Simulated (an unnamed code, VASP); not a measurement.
**Two plane-wave programs on In5GaN6**

Contents of INCAR:

```
SYSTEM = In5GaN6
  PREC = Accurate
  ENCUT = 600
  EDIFF = 1E-6
  ISMEAR = 0
  SIGMA = 0.1
  LREAL = .False.
  LASPH = .True.
  NELM = 200
  ALGO = Normal
  ISIF = 2
  LWAVE = .False.
  LCHARG = .False.
  ISPIN = 2
  MAGMOM = 0 0 0 0 0 0 1 1 1 1 1 1
  LORBIT = 11
  GGA = PE
  NBANDS = 70
  GGA_COMPAT = .False.
```

File KPOINTS:

```
Automatic mesh
0
Gamma
  6 6 1
  0 0 0
```

File POSCAR:

```
In5GaN6
1.0
    3.5065441578      0.0000000000      0.0000000000
    0.0000000000      3.5065441578      0.0000000000
    0.0000000000      0.0000000000     14.9720037338
In Ga N
5 1 6
Direct
    0.5000000000      0.5000000000      0.1547496822
    0.0000000000      0.0000000000      0.3273471262
    0.5000000000      0.5000000000      0.5000000000
    0.0000000000      0.0000000000      0.6726528738
    0.5000000000      0.5000000000      0.8452503178
    0.0000000000      0.0000000000      0.0000000000
    0.5000000000      0.0000000000      0.2410666140
    0.0000000000      0.5000000000      0.4136855208
    0.5000000000      0.0000000000      0.5863144792
    0.0000000000      0.5000000000      0.7589333860
    0.5000000000      0.0000000000      0.9320154560
    0.0000000000      0.5000000000      0.0679845440
```

Input for the unnamed code:

```yaml
crystal:
  lattice:
    - [3.5065441578, 0.0, 0.0]
    - [0.0, 3.5065441578, 0.0]
    - [0.0, 0.0, 14.9720037338]
  atoms:
    - { symbol: In, position: [0.5, 0.5, 0.1547496822] }
    - { symbol: In, position: [0.0, 0.0, 0.3273471262] }
    - { symbol: In, position: [0.5, 0.5, 0.5] }
    - { symbol: In, position: [0.0, 0.0, 0.6726528738] }
    - { symbol: In, position: [0.5, 0.5, 0.8452503178] }
    - { symbol: Ga, position: [0.0, 0.0, 0.0] }
    - { symbol: "N", position: [0.5, 0.0, 0.241066614], spin: 1.0 }
    - { symbol: "N", position: [0.0, 0.5, 0.4136855208], spin: 1.0 }
    - { symbol: "N", position: [0.5, 0.0, 0.5863144792], spin: 1.0 }
    - { symbol: "N", position: [0.0, 0.5, 0.758933386], spin: 1.0 }
    - { symbol: "N", position: [0.5, 0.0, 0.932015456], spin: 1.0 }
    - { symbol: "N", position: [0.0, 0.5, 0.067984544], spin: 1.0 }
basis:
  ecutwfc: 420
kpoints:
  mp_grid: { grid: [6, 6, 1] }
hamiltonian:
  xc: pbe
scf:
  occupations: { method: gaussian, width: 0.1 }
  lower_state_search: "off"
output:
  forces: true
  stress: true
  eigenvalues: true
  populations: true
magnetization:
  spin_polarized: true
```

Alike in both runs: task single point; functional PBE; k mesh 6 × 6 × 1; occupations gaussian, width 0.1 eV; collinear spin.

|  | VASP | unnamed code |
| --- | --- | --- |
| version | VASP 6.6.1 | unnamed code |
| potentials or method | VASP PAW PBE potentials, release 64 (In_d, Ga_d, N) | scalar-relativistic, plane waves, PAW |
| plane-wave cutoff (eV) | 600 | 420 |
| valence electrons in the cell | 108 | 108 |

|  | VASP | unnamed code | unnamed code less VASP |
| --- | --- | --- | --- |
| gap on the k mesh at the Fermi level (eV) | none | none | - |
| pressure (GPa) | -0.2 | -0.3 | -0.13 |
| rms of the force components (eV/Å) | 0.003 | 0.003 | -0.0005 |
| net moment per atom (μB) | 0.00 | 0.00 | 0.000 |

Atom by atom the forces differ by 0.001 eV/Å (rms over components). A gap of «none» marks a metal or a gap that the smearing closes. With one functional, cell and mesh, what is left measures potentials, basis and numerics. The unnamed code's warnings: seeded moment not kept.

The k mesh is coarse, so the values compare programs but aren't converged.

How long it took:

- unnamed code: 73 s of wall time on 1 thread of an Intel Xeon at 2.5 GHz (Skylake/Cascade Lake), started by `dft run input.yaml --threads 1 --pin off --max-ram 2560MiB --backend cpu --events-out ev --progress --plain --runs-dir out`.

Each run was timed once on a host shared with other jobs, which can slow it. A run may also have computed things that aren't shown. The unnamed code was a development build. These times show the scale of the cost.
